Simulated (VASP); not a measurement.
Set up this calculation in VASP 6.6.1, as the native input.

```
Task                   : relaxation of cell and atoms
Functional             : PBE
Potentials or basis    : VASP PAW PBE potentials, release 64 (Au)
Cutoff                 : 500 eV
k mesh                 : 24 × 24 × 24
Occupations            : gaussian, width 0.3 eV
Spin                   : no spin polarisation
Dipole correction      : no
Further INCAR settings : ALGO = Normal; EDIFF = 1e-07; IBRION = 2; EDIFFG = -0.002; NSW = 80; ISIF = 3
```

The structure of Au lies in POSCAR:

```
Au
1.0
    0.0000000000      2.0350000000      2.0350000000
    2.0350000000      0.0000000000      2.0350000000
    2.0350000000      2.0350000000      0.0000000000
Au
1
Direct
    0.0000000000      0.0000000000      0.0000000000
```

The input as run:

INCAR

```
SYSTEM = Au
ALGO     = Normal         ! electronic algorithm
EDIFF    = 1E-7           ! SCF threshold, eV
EDIFFG   = -0.002         ! ionic threshold
ENCUT    = 500            ! plane-wave cutoff, eV
GGA      = PE             ! functional
GGA_COMPAT= .False.      
IBRION   = 2              ! ionic algorithm
ISIF     = 3              ! what is computed and relaxed
ISMEAR   = 0              ! smearing method
LASPH    = .True.         ! aspherical terms in the spheres
LCHARG   = .False.        ! write CHGCAR
LREAL    = .False.        ! projectors in reciprocal space
LWAVE    = .False.        ! write WAVECAR
NELM     = 120            ! most SCF steps
NELMIN   = 4            
NSW      = 80             ! ionic steps
PREC     = Accurate       ! precision mode
SIGMA    = 0.3            ! smearing width, eV
```

KPOINTS

```
k-points
0
Gamma
  24 24 24
  0 0 0
```

Potentials or basis: VASP PAW PBE potentials, release 64 (Au).

Launch:

```sh
$ cat potpaw_PBE.64/Au/POTCAR > POTCAR
$ mpirun -np 1 vasp_std > vasp.out
```

It gave:

| Item | Value |
| --- | --- |
| Relaxed volume | 17.95 Å³/atom |
| Relaxed cell | a = 2.939 Å, b = 2.939 Å, c = 2.939 Å, α = 60.00°, β = 60.00°, γ = 60.00° |
| Space group after relaxing (to 0.1 Å) | Fm-3m (No. 225) |
| Energy gained by relaxing | 33.3 meV/atom |
| Ionic steps | 18 |
| Pressure after relaxing | 0.0 GPa |
| Band gap on the k mesh | zero (an odd number of electrons rules out a gap without spin polarisation) |

Caveat: so wide a smearing shifts energies and pressures; spin-orbit coupling is left out, which moves the levels of the heavy elements.

It took 5.5 min on 1 thread of Intel(R) Xeon(R) Processor (Emerald Rapids), on a shared host, peak memory 0.22 GiB.
